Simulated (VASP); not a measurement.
Input of a VASP 6.6.1 run:

File INCAR:

```
ALGO = Normal ; EDIFF = 1E-7
EDIFFG = -0.04 ; ENCUT = 600
GGA = PE ; IBRION = 2
ISIF = 3 ; ISMEAR = 0
LASPH = True ; LCHARG = False
LREAL = False ; LWAVE = False
NELM = 80 ; NSW = 90
PREC = Accurate ; SIGMA = 0.1
```

The input KPOINTS:

```
k-points
0
Gamma
  4 4 2
```

File POSCAR:

```
Sr2Br
1.0
    5.2013184886      0.0000000000      0.0000000000
    0.0000000000      5.2013184886      0.0000000000
    0.0000000000      0.0000000000      7.4878968370
Sr Br
4 2
Direct
    0.0000000000      0.5000000000      0.2030000000
    0.0000000000      0.5000000000      0.7030000000
    0.5000000000      0.0000000000      0.2970000000
    0.5000000000      0.0000000000      0.7970000000
    0.0000000000      0.0000000000      0.0000000000
    0.5000000000      0.5000000000      0.5000000000
```

Potentials or basis: VASP PAW PBE potentials, release 64 (Sr_sv, Br).

The run is started by

```sh
$ cat potpaw_PBE.64/Sr_sv/POTCAR potpaw_PBE.64/Br/POTCAR > POTCAR
$ mpirun -np 1 vasp_std > vasp.out
```

Q: What does it give for the band gap on the k mesh?

A: Zero (bands 27 and 28 overlap by 0.94 eV).

Q: What does it give for the space group after relaxing (to 0.1 Å)?

A: P4_2/nmc (No. 137).

Final structure:
```
CELL_PARAMETERS angstrom
5.86308 0.00000 0.00000
0.00000 5.86308 0.00000
0.00000 0.00000 8.72125
ATOMIC_POSITIONS crystal
Sr 0.00000 0.50000 0.11331
Sr 0.00000 0.50000 0.61331
Sr 0.50000 0.00000 0.38669
Sr 0.50000 0.00000 0.88669
Br 0.00000 0.00000 0.00000
Br 0.50000 0.50000 0.50000
```

Caveat: the k points lie up to 0.36 Å⁻¹ apart in the final cell, too coarse for converged energies and pressures of a metal.

The PBE cell relaxation behind this (6 atoms in its input) took 65 min of wall time on one MPI rank of Intel Xeon 8259CL. The host was shared with other jobs, which can slow a run.
